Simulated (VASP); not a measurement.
A run of VASP 6.6.1 is set up as follows.

File INCAR:

```
SYSTEM = Mg
ALGO = Normal
EDIFF = 1E-6
ENCUT = 600
GGA = CA
GGA_COMPAT = .False.
ISIF = 2
ISMEAR = -1
LASPH = .True.
LCHARG = .True.
LELF = .True.
LREAL = .False.
LVHAR = .True.
LWAVE = .False.
NBANDS = 7
NELM = 120
PREC = Accurate
SIGMA = 0.1
```

File KPOINTS:

```
k-points
0
Gamma
  16 16 16
  0 0 0
```

File POSCAR:

```
Mg
1.0
    0.0000000000      2.0654979698      2.0654979698
    2.0654979698      0.0000000000      2.0654979698
    2.0654979698      2.0654979698      0.0000000000
Mg
1
Direct
    0.0000000000      0.0000000000      0.0000000000
```

Potentials or basis: VASP PAW LDA potentials, release 64 (Mg).

Run with:

```sh
$ cat potpaw_LDA.64/Mg/POTCAR > POTCAR
$ mpirun -np 1 vasp_std > vasp.out
```

(1) What does it give for the band gap on the k mesh?

(2) What does it give for the pressure?

Answers

(1) zero (bands 1 and 2 overlap by 2.92 eV).

(2) 12.2 GPa.

Caveat: the cell stands under pressure.

The LDA single point behind this took 20 s (wall time) on one MPI rank of Intel Xeon 8259CL. The host was shared, so the time is rough.
